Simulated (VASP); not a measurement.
Set up this calculation in VASP 6.6.1, as the native input.

```
Task                               : single point
Functional                         : HSE06
Potentials or basis                : VASP PAW PBE potentials, release 64 (O_h)
Cutoff                             : 1000 eV
k mesh                             : 1 × 1 × 1
Occupations                        : gaussian, width 0.01 eV
Spin                               : collinear spin, ferromagnetic start
Starting moments                   : [0.61, 0.61] μB
Dipole correction                  : no
Grid for exact exchange (PRECFOCK) : Normal
Further INCAR settings             : ALGO = Normal; EDIFF = 1e-06; NBANDS = 17
Share of exact exchange            : 0.25
Screening parameter                : 0.2079 1/Å
```

System: O2, in a box.

```
O
1.0
    10.00000    0.00000    0.00000
     0.00000   10.50000    0.00000
     0.00000    0.00000   11.00000
O
2
Direct
  0.50000 0.50000 0.44496
  0.50000 0.50000 0.55504
```

The input as run:

POSCAR

```
O
1.0
   10.0000000000      0.0000000000      0.0000000000
    0.0000000000     10.5000000000      0.0000000000
    0.0000000000      0.0000000000     11.0000000000
O
2
Direct
    0.5000000000      0.5000000000      0.4449587596
    0.5000000000      0.5000000000      0.5550412404
```

INCAR.step1

```
PREC     = Accurate       # precision mode
ENCUT    = 1000           # plane-wave cutoff, eV
EDIFF    = 1E-5           # SCF threshold, eV
ISMEAR   = 0              # smearing method
SIGMA    = 0.01           # smearing width, eV
LREAL    = False          # projectors in reciprocal space
LASPH    = True           # aspherical terms in the spheres
NELM     = 200            # most SCF steps
ALGO     = Normal         # electronic algorithm
ISIF     = 2              # what is computed and relaxed
LWAVE    = True           # write WAVECAR
LCHARG   = False          # write CHGCAR
ISPIN    = 2              # spin polarisation
MAGMOM   = 0.61 0.61      # initial moments
LORBIT   = 11             # projections on sites
NBANDS   = 17             # bands
GGA      = PE             # functional
GGA_COMPAT= False        
NELMDL   = -8
```

INCAR.step2

```
PREC     = Accurate       # precision mode
ENCUT    = 1000           # plane-wave cutoff, eV
EDIFF    = 1E-6           # SCF threshold, eV
ISMEAR   = 0              # smearing method
SIGMA    = 0.01           # smearing width, eV
LREAL    = False          # projectors in reciprocal space
LASPH    = True           # aspherical terms in the spheres
NELM     = 200            # most SCF steps
ALGO     = Normal         # electronic algorithm
ISIF     = 2              # what is computed and relaxed
LWAVE    = False          # write WAVECAR
LCHARG   = False          # write CHGCAR
ISPIN    = 2              # spin polarisation
MAGMOM   = 0.61 0.61      # initial moments
LORBIT   = 11             # projections on sites
GGA      = PE             # functional
LHFCALC  = True           # exact exchange
HFSCREEN = 0.2079         # screening, 1/A
PRECFOCK = Normal       
NBANDS   = 17             # bands
ISTART   = 1            
GGA_COMPAT= False
```

KPOINTS

```
regular mesh
0
Gamma
  1 1 1
```

Potentials or basis: VASP PAW PBE potentials, release 64 (O_h).

Command:

```console
$ cat potpaw_PBE.64/O_h/POTCAR > POTCAR
$ cp INCAR.step1 INCAR
$ mpirun -np 1 vasp_gam > vasp.out
$ cp INCAR.step2 INCAR
$ mpirun -np 1 vasp_gam > vasp.out
```

Results of the run:

```json
{
  "Largest force": "1.405 eV/Å",
  "Gap between the frontier levels": "5.30 eV",
  "Net moment": "2.00 μB per cell",
  "Site moments": "O +0.64 μB",
  "Valence electrons inside the program's atomic spheres": "O 3.31"
}
```

Caveat: the PAW data sets were made with another functional, which shifts forces and pressure a little.

It took 23 min on 1 thread of Intel(R) Xeon(R) Platinum 8488C (Sapphire Rapids), with other jobs on the host, peak memory 3 GiB.
